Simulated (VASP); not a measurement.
# Si32C33 (a cell with a defect) in VASP: single point with r2SCAN

Aim: the single point of Si32C33 (a cell with a defect) with r2SCAN.

All numbers are computed with VASP 6.6.1; they aren't measurements. Logs are shortened: lines on timing, memory, paths and dates and some standing lists are left out, and cuts for length are marked.

## 1. The cell of the first run

The cell holds a defect, 65 atoms: a = 8.714 Å, b = 8.714 Å, c = 8.714 Å, α = 90.00°, β = 90.00°, γ = 90.00°.

## 2. Single point, r2SCAN

POSCAR

```
Si32C33
1.0
    8.7137060000      0.0000000000      0.0000000000
    0.0000000000      8.7137060000      0.0000000000
    0.0000000000      0.0000000000      8.7137060000
Si C
32 33
Direct
    0.0015180000      0.0006380000      0.0007640000
    0.0025710000      0.0011160000      0.5000630000
    0.0025460000      0.5000300000      0.0012600000
    0.0027020000      0.5003450000      0.5005420000
    0.5000070000      0.0031210000      0.0032170000
    0.5016490000      0.0005830000      0.5012550000
    0.5017140000      0.5011280000      0.0006610000
    0.4713160000      0.4701990000      0.4704000000
    0.2505830000      0.2499870000      0.9993120000
    0.2450450000      0.2425680000      0.4983530000
    0.2513820000      0.7505390000      0.0027650000
    0.2546520000      0.7493780000      0.5014010000
    0.7512510000      0.2504690000      0.0000190000
    0.7512810000      0.2495330000      0.5007700000
    0.7511820000      0.7523240000      0.0009900000
    0.7647250000      0.7576930000      0.4998900000
    0.2506420000      0.9991920000      0.2501510000
    0.2514130000      0.0026170000      0.7506240000
    0.2451650000      0.4982470000      0.2427010000
    0.2546100000      0.5012430000      0.7496290000
    0.7512060000      0.9999050000      0.2505630000
    0.7512090000      0.0007830000      0.7524850000
    0.7512660000      0.5006630000      0.2497320000
    0.7647420000      0.4997430000      0.7576250000
    0.9996730000      0.2491420000      0.2492540000
    0.0016180000      0.2497290000      0.7508140000
    0.0016330000      0.7506950000      0.2499270000
    0.0053490000      0.7513330000      0.7514660000
    0.5004370000      0.2457610000      0.2458940000
    0.5017610000      0.2485760000      0.7492160000
    0.5017770000      0.7491480000      0.2486790000
    0.4975510000      0.7577480000      0.7578680000
    0.1264020000      0.1254640000      0.1256450000
    0.1237340000      0.1239550000      0.6264640000
    0.1237230000      0.6263470000      0.1241540000
    0.1288510000      0.6254850000      0.6256480000
    0.6271310000      0.1255910000      0.1257280000
    0.6277480000      0.1250850000      0.6256160000
    0.6277540000      0.6254380000      0.1252600000
    0.5238650000      0.6047160000      0.6047830000
    0.3763620000      0.3741160000      0.1239810000
    0.3671820000      0.3622790000      0.6245620000
    0.3768050000      0.8763650000      0.1268330000
    0.3759280000      0.8808860000      0.6259820000
    0.8760940000      0.3756860000      0.1252710000
    0.8775120000      0.3750150000      0.6250560000
    0.8769130000      0.8763510000      0.1264060000
    0.8824900000      0.8801760000      0.6283760000
    0.3763870000      0.1238640000      0.3743200000
    0.3767880000      0.1266570000      0.8764670000
    0.3673650000      0.6243600000      0.3624680000
    0.3758860000      0.6258830000      0.8810460000
    0.8761170000      0.1251110000      0.3757980000
    0.8769100000      0.1262660000      0.8765320000
    0.8775050000      0.6249960000      0.3752520000
    0.8824160000      0.6282640000      0.8802430000
    0.1252310000      0.3738390000      0.3739690000
    0.1269840000      0.3763010000      0.8750960000
    0.1270880000      0.8748980000      0.3764630000
    0.1286900000      0.8768000000      0.8769290000
    0.6271310000      0.3696060000      0.3697880000
    0.6275020000      0.3775280000      0.8729660000
    0.6275000000      0.8729110000      0.3776070000
    0.6249110000      0.8821660000      0.8823280000
    0.6621890000      0.6568860000      0.6568730000
```

INCAR.step1

```
  PREC = Accurate
  ENCUT = 520
  ISMEAR = -1
  SIGMA = 0.05
  LREAL = Auto
  LASPH = T
  NELM = 80
  ISYM = 0
  NBANDS = 168
  GGA = PE
  ALGO = Normal
  EDIFF = 1E-4
  LWAVE = T
  LCHARG = F
```

INCAR.step2

```
  PREC = Accurate
  ENCUT = 520
  EDIFF = 1E-6
  ISMEAR = -1
  SIGMA = 0.05
  LREAL = Auto
  LASPH = T
  NELM = 80
  ALGO = Normal
  ISIF = 2
  LWAVE = F
  LCHARG = F
  METAGGA = R2SCAN
  LMIXTAU = T
  ISYM = 0
  NBANDS = 168
  ISTART = 1
```

KPOINTS

```
Automatic mesh
0
Gamma
  1 1 1
  0.25 0.25 0.25
```

Potentials or basis: VASP PAW PBE potentials, release 64 (Si, C).

Launch:

```bash
$ cat potpaw_PBE.64/Si/POTCAR potpaw_PBE.64/C/POTCAR > POTCAR
$ cp INCAR.step1 INCAR
$ mpirun -np 1 vasp_std > vasp.out
$ cp INCAR.step2 INCAR
$ mpirun -np 1 vasp_std > vasp.out
```

OUTCAR:

```text
PREC = Accurate
   ENCUT = 520
   EDIFF = 1E-6
   ISMEAR = -1
   LREAL = Auto
   LASPH = T
   NELM = 80
   ISIF = 2
   METAGGA = R2SCAN
   ISYM = 0
   ISTART = 1

 ion  position               nearest neighbor table
   1  0.002  0.001  0.001-  54 1.88  47 1.88  33 1.88  60 1.89  25 3.06   9 3.07  17 3.07  22 3.07
                            28 3.07  15 3.07  26 3.07  27 3.08  11 3.08  18 3.08  13 3.08  21 3.08
   2  0.003  0.001  0.500-  48 1.86  34 1.86  59 1.88  53 1.89  16 2.97  10 2.98  17 3.07  25 3.07
                            26 3.08  18 3.08  14 3.08  27 3.08  21 3.09  28 3.09  22 3.10  12 3.10
   3  0.003  0.500  0.001-  56 1.86  35 1.86  58 1.88  45 1.89  24 2.97  19 2.98   9 3.07  25 3.07
                            27 3.08  11 3.08  23 3.08  26 3.09  13 3.09  28 3.09  15 3.10  20 3.10
   4  0.003  0.500  0.501-  46 1.89  55 1.89  57 1.89  36 1.89  24 3.05  16 3.05  10 3.08  19 3.08
                            26 3.09  27 3.09  12 3.09  20 3.09  28 3.09  14 3.09  23 3.09  25 3.10
   5  0.500  0.003  0.003-  64 1.85  37 1.87  50 1.88  43 1.88  29 2.99  32 3.02   9 3.06  17 3.06
                            21 3.07  13 3.07  31 3.08  30 3.08  18 3.09  11 3.09  22 3.09  15 3.09
   6  0.502  0.001  0.501-  44 1.86  38 1.89  49 1.89  63 1.90  30 3.06  12 3.07  14 3.07  10 3.07
                            18 3.08  32 3.08  21 3.08  29 3.08  22 3.09  17 3.09  31 3.11  16 3.12
   7  0.502  0.501  0.001-  52 1.86  39 1.89  41 1.89  62 1.90  31 3.06  20 3.07  23 3.07  19 3.07
                            32 3.08  11 3.08  13 3.08  15 3.08  29 3.09   9 3.09  30 3.11  24 3.12
   8  0.471  0.470  0.470-  40 1.72  61 1.84  51 1.87  42 1.87  29 2.78  19 2.81  10 2.81  12 3.09
                            20 3.09  30 3.11  31 3.12  23 3.12  14 3.12
   9  0.251  0.250  0.999-  50 1.87  58 1.88  41 1.88  33 1.89  19 3.03  18 3.06   5 3.06  29 3.06
                            26 3.07   3 3.07   1 3.07  25 3.09  20 3.09  30 3.09  17 3.09   7 3.09
  10  0.245  0.243  0.498-  42 1.85  34 1.85  49 1.88  57 1.89   8 2.81   2 2.98  17 3.03  18 3.03
                            25 3.05  26 3.06   6 3.07   4 3.08  30 3.13  29 3.13  20 3.14
  11  0.251  0.751  0.003-  52 1.87  35 1.88  60 1.89  43 1.89  32 3.03  19 3.03  17 3.06  31 3.06
                            27 3.06  28 3.06   3 3.08   7 3.08   1 3.08   5 3.09  20 3.10  18 3.11
  12  0.255  0.749  0.501-  36 1.88  44 1.90  51 1.90  59 1.90  20 3.06   6 3.07  28 3.08  32 3.08
                            31 3.08   4 3.09  17 3.09   8 3.09  18 3.10   2 3.10  27 3.11  19 3.14
  13  0.751  0.250  0.000-  54 1.88  37 1.89  45 1.89  62 1.90  24 3.03  29 3.06  22 3.06  25 3.07
                             5 3.07  26 3.08  23 3.08   1 3.08   7 3.08  30 3.08   3 3.09  21 3.09
  14  0.751  0.250  0.501-  38 1.88  53 1.88  61 1.89  46 1.89  30 3.07   6 3.07   2 3.08  21 3.08
                            25 3.08  26 3.08  22 3.08  23 3.09   4 3.09  29 3.12   8 3.12  24 3.13
  15  0.751  0.752  0.001-  39 1.88  64 1.89  47 1.89  56 1.89  24 3.06  32 3.06  22 3.06  31 3.06
                            21 3.06   1 3.07  27 3.08  23 3.08   7 3.08   5 3.09   3 3.10  28 3.10
  16  0.765  0.758  0.500-  65 1.86  48 1.86  55 1.87  63 1.89   2 2.97  27 3.00  21 3.03  28 3.03
                             4 3.05  22 3.06   6 3.12  23 3.13
  17  0.251  0.999  0.250-  43 1.87  59 1.88  49 1.88  33 1.89  10 3.03  11 3.06   5 3.06  29 3.06
                            27 3.07   2 3.07   1 3.07  25 3.09  12 3.09  31 3.09   9 3.09   6 3.09
  18  0.251  0.003  0.751-  44 1.87  34 1.88  60 1.89  50 1.89  32 3.03  10 3.03   9 3.06  30 3.06
                            26 3.06  28 3.06   2 3.08   6 3.08   1 3.08   5 3.09  12 3.10  11 3.11
[... 290 lines left out ...]
   LHFCALC =     F    Hartree Fock is set to
   AEXX    =    0.0000 exact exchange contribution
   IVDW    =     0    specifies the selected vdW correction
   LEPSILON=     F    determine dielectric tensor
   LRPA    =     F    only Hartree local field effects (RPA)
 non-spin polarized calculation
  energy-cutoff  :      520.00
  volume of cell :      661.62
 maximum number of plane-waves:     17779
 NGX is ok and might be reduce to    70

 number of electron     259.9999990 magnetization

 Free energy of the ion-electron system (eV)
  ---------------------------------------------------
  ext. energy  EPLUGINS =         0.00000000
  ---------------------------------------------------
  free energy    TOTEN  =      -621.50920584 eV

  energy without entropy =     -621.50873625  energy(sigma->0) =     -621.50897104

 E-fermi :   9.7130     XC(G=0): -11.9965

 val. band max:        9.3724320581   @ k =  -0.2500   0.2500   0.2500
 cond. band min:      10.0524454997   @ k =  -0.2500   0.2500   0.2500
 fundamental gap:      0.6800134416
 Fermi energy:         9.7129798538

 k-point     1 :       0.2500    0.2500    0.2500
  band No.  band energies     occupation
      1      -8.5955      2.00000
      2      -7.6882      2.00000
      3      -7.0373      2.00000
      4      -7.0263      2.00000
      5      -6.7230      2.00000
      6      -6.2531      2.00000
[... 569 lines left out ...]
    141      12.8867      0.00000
    142      12.9273      0.00000
 [bands above 142 left out]

------------------------ aborting loop because EDIFF is reached ----------------------------------------

  FORCE on cell =-STRESS in cart. coord.  units (eV):
  Direction    XX          YY          ZZ          XY          YZ          ZX
  --------------------------------------------------------------------------------------
  -------------------------------------------------------------------------------------
  Total       11.8835602     15.2138991     15.1727731      4.6395235      9.0512888      4.6271708
  in kB       28.7771940     36.8419327     36.7423422     11.2350564     21.9185740     11.2051431
  external PRESSURE =      34.1204897 kB  Pullay stress =       0.0000000 kB

 VOLUME and BASIS-vectors are now :
 -----------------------------------------------------------------------------
  energy-cutoff  :      520.00
  volume of cell :      661.62
      direct lattice vectors                 reciprocal lattice vectors
     8.713706000  0.000000000  0.000000000     0.114761733  0.000000000  0.000000000
     0.000000000  8.713706000  0.000000000     0.000000000  0.114761733  0.000000000
     0.000000000  0.000000000  8.713706000     0.000000000  0.000000000  0.114761733

 POSITION                                       TOTAL-FORCE (eV/Angst)
 -----------------------------------------------------------------------------------
      0.01323      0.00556      0.00666         0.055857      0.030032      0.037310
      0.02240      0.00972      4.35740         0.052003      0.022567      0.141731
      0.02219      4.35711      0.01098         0.045212      0.127635      0.024819
      0.02354      4.35986      4.36158         0.094123     -0.006505     -0.020228
      4.35691      0.02720      0.02803         0.214997      0.011423      0.018007
      4.37122      0.00508      4.36779         0.065359      0.024692      0.022406
[... 57 lines left out ...]
      5.44529      7.68694      7.68835        -0.036858      0.111442      0.115825
      5.77012      5.72391      5.72380         0.075530      0.031657      0.043768
 -----------------------------------------------------------------------------------
    total drift:                               -0.049672      0.006032     -0.004647

  FREE ENERGIE OF THE ION-ELECTRON SYSTEM (eV)
  ---------------------------------------------------
  free  energy   TOTEN  =      -621.5092058440 eV

  energy  without entropy=     -621.5087362454  energy(sigma->0) =     -621.50897104
```

Wall time 24 min (1 thread of Intel Xeon 6975P-C (Granite Rapids), shared host); peak memory 0.9 GiB.

Results:

| Property | Result |
| --- | --- |
| Free energy | -621.5092 eV |
| Pressure | 3.4 GPa |
| Largest force | 0.329 eV/Å |
| Band gap on the k mesh | 0.68 eV |

Forces in eV/Å, atoms in the order of the input:
```
Si   0.056  0.030  0.037
Si   0.052  0.023  0.142
Si   0.045  0.128  0.025
Si   0.094 -0.007 -0.020
Si   0.215  0.011  0.018
Si   0.065  0.025  0.022
Si   0.051  0.018  0.034
Si   0.193  0.140  0.154
Si   0.073  0.055  0.034
Si   0.100  0.139  0.142
Si   0.030  0.085  0.034
Si  -0.020  0.014 -0.028
Si   0.009  0.024  0.073
Si  -0.028  0.039  0.000
Si   0.039  0.096  0.025
Si  -0.058  0.023  0.171
Si   0.068  0.031  0.060
Si   0.028  0.028  0.087
Si   0.086  0.133  0.141
Si  -0.025 -0.029  0.005
Si   0.021  0.070  0.024
Si   0.037  0.034  0.096
Si  -0.022 -0.002  0.044
Si  -0.064  0.181  0.037
Si   0.056  0.068  0.071
Si   0.092  0.041  0.075
Si   0.090  0.071  0.041
Si   0.034  0.087  0.082
Si   0.123  0.067  0.069
Si   0.010  0.042  0.019
Si   0.015  0.008  0.050
Si   0.151 -0.205 -0.208
C   -0.052 -0.047 -0.050
C   -0.044 -0.051 -0.117
C   -0.037 -0.115 -0.058
C   -0.028 -0.051 -0.049
C   -0.098 -0.060 -0.069
C   -0.040 -0.022 -0.049
C   -0.045 -0.040 -0.029
C   -0.089 -0.155 -0.152
C   -0.078 -0.063 -0.075
C   -0.050 -0.046 -0.068
C   -0.080 -0.063 -0.027
C    0.008 -0.015  0.037
C   -0.023 -0.045 -0.039
C   -0.053  0.003 -0.059
C   -0.035 -0.065 -0.012
C   -0.050 -0.049 -0.160
C   -0.091 -0.068 -0.076
C   -0.079 -0.012 -0.064
C   -0.068 -0.056 -0.054
C    0.018  0.031 -0.017
C   -0.026 -0.038 -0.052
C   -0.035 -0.014 -0.074
C   -0.055 -0.068 -0.004
C   -0.046 -0.164 -0.047
C   -0.091 -0.052 -0.061
C   -0.055 -0.077 -0.048
C   -0.062 -0.044 -0.080
C   -0.050 -0.044 -0.045
C   -0.153 -0.070 -0.070
C   -0.032 -0.033 -0.022
C   -0.038 -0.018 -0.028
C   -0.037  0.111  0.116
C    0.076  0.032  0.044
```

Stress tensor (GPa, compression positive):
```
2.88 1.12 1.12
1.12 3.68 2.19
1.12 2.19 3.67
```

Caveat: the PAW data sets were made with another functional, which shifts forces and pressure a little.
